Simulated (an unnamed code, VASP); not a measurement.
# Mo in VASP and in the unnamed code

```
Mo
1.0
    -1.58024    1.58024    1.58024
     1.58024   -1.58024    1.58024
     1.58024    1.58024   -1.58024
Mo
1
Direct
  0.00000 0.00000 0.00000
```

Alike in both runs: functional PBE; k mesh 18 × 18 × 18; occupations gaussian, width 0.1 eV; no spin polarisation.

The unnamed code relaxed the structure, and its values are those at the end. VASP's run is a single point on that final structure, the one shown.

```csv
,VASP,unnamed code
version,VASP 6.6.1,unnamed code
potentials or method,"VASP PAW PBE potentials, release 64 (Mo_sv)","scalar-relativistic, plane waves, PAW"
plane-wave cutoff (eV),500,420
valence electrons in the cell,14,14
```

|  | VASP | unnamed code | unnamed code less VASP |
| --- | --- | --- | --- |
| gap on the k mesh at the Fermi level (eV) | none | none | - |
| pressure (GPa) | 0.5 | 0.0 | -0.53 |

A gap of «none» marks a metal or a gap that the smearing closes.

Run times:

- unnamed code: 2 s of wall time on 4 threads of an Arm Neoverse V2, started by `dft run input.yaml --threads 4 --pin off --max-ram 11264MiB --backend cpu --events-out ev --progress --plain --runs-dir out`.

Each time is that of a single run on a shared host, so it is rough. The unnamed code's time covers its whole relaxation, of 4 steps. The unnamed code was a development build.
